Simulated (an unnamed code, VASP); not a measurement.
# TiO2 in VASP and in the unnamed code

INCAR

```
SYSTEM = TiO2
PREC = Accurate ; ENCUT = 520
EDIFF = 1E-6 ; ISMEAR = 1
SIGMA = 0.22 ; LREAL = .False.
LASPH = .True. ; NELM = 100
ALGO = Normal ; ISIF = 2
LWAVE = .False. ; LCHARG = .False.
GGA = PE ; NBANDS = 33
```

The input KPOINTS:

```
Automatic mesh
0
Gamma
  8 8 6
  0 0 0
```

File POSCAR:

```
TiO2
1.0
    2.7060340000     -2.7066550000      0.0000000000
    2.7060340000      2.7066550000      0.0000000000
   -2.6335310000      0.0000000000      4.7966370000
Ti O
2 4
Direct
    0.1341100000      0.8658900000      0.2500000000
    0.8658900000      0.1341100000      0.7500000000
    0.3312210000      0.0887550000      0.6671490000
    0.6687790000      0.9112450000      0.3328510000
    0.9112450000      0.6687790000      0.8328510000
    0.0887550000      0.3312210000      0.1671490000
```

Input for the unnamed code:

```yaml
crystal:
  lattice:
    - [2.706034, -2.706655, 0.0]
    - [2.706034, 2.706655, 0.0]
    - [-2.633531, 0.0, 4.796637]
  atoms:
    - { symbol: Ti, position: [0.13411, 0.86589, 0.25] }
    - { symbol: Ti, position: [0.86589, 0.13411, 0.75] }
    - { symbol: O, position: [0.331221, 0.088755, 0.667149] }
    - { symbol: O, position: [0.668779, 0.911245, 0.332851] }
    - { symbol: O, position: [0.911245, 0.668779, 0.832851] }
    - { symbol: O, position: [0.088755, 0.331221, 0.167149] }
basis:
  ecutwfc: 420
kpoints:
  mp_grid: { grid: [8, 8, 6] }
hamiltonian:
  xc: pbe
scf:
  occupations: { method: methfessel_paxton, width: 0.22 }
output:
  forces: true
  stress: true
  eigenvalues: true
```

Alike in both runs: task single point; functional PBE; k mesh 8 × 8 × 6; occupations methfessel-paxton of order 1, width 0.22 eV; no spin polarisation.

|  | VASP | unnamed code |
| --- | --- | --- |
| version | VASP 6.6.1 | unnamed code |
| potentials or method | VASP PAW PBE potentials, release 64 (Ti_sv, O) | scalar-relativistic, plane waves, PAW |
| plane-wave cutoff (eV) | 520 | 420 |
| valence electrons in the cell | 48 | 48 |

|  | VASP | unnamed code | unnamed code less VASP |
| --- | --- | --- | --- |
| gap on the k mesh at the Fermi level (eV) | 2.05 | 2.07 | +0.022 |
| least direct gap on the mesh (eV) | 2.39 | 2.41 | +0.020 |
| pressure (GPa) | -1.0 | -1.7 | -0.62 |
| traceless stress, the component that is largest in VASP (GPa) | 0.41 | 0.38 | -0.035 |
| rms of the force components (eV/Å) | 0.050 | 0.063 | +0.0123 |

Atom by atom the forces differ by 0.015 eV/Å (rms over components). The functional is the same, so the differences come from potentials, cutoffs and numerics.

Time and hardware:

|  | VASP | unnamed code |
| --- | --- | --- |
| wall time | not given | 4.9 s |
| run on | 1 core | 1 thread |
| processor | Intel Xeon 8259CL | Intel Xeon 6975P-C (Granite Rapids) |
| launch command | `mpirun -np 1 vasp_std > vasp.out` | `dft run input.yaml --threads 1 --pin off --max-ram 2560MiB --backend cpu --events-out ev --progress --plain --runs-dir out` |

Each run was timed once on a host shared with other jobs, which can slow it. A time includes anything else that the run computed. The unnamed code was a development build. These times show the scale of the cost.
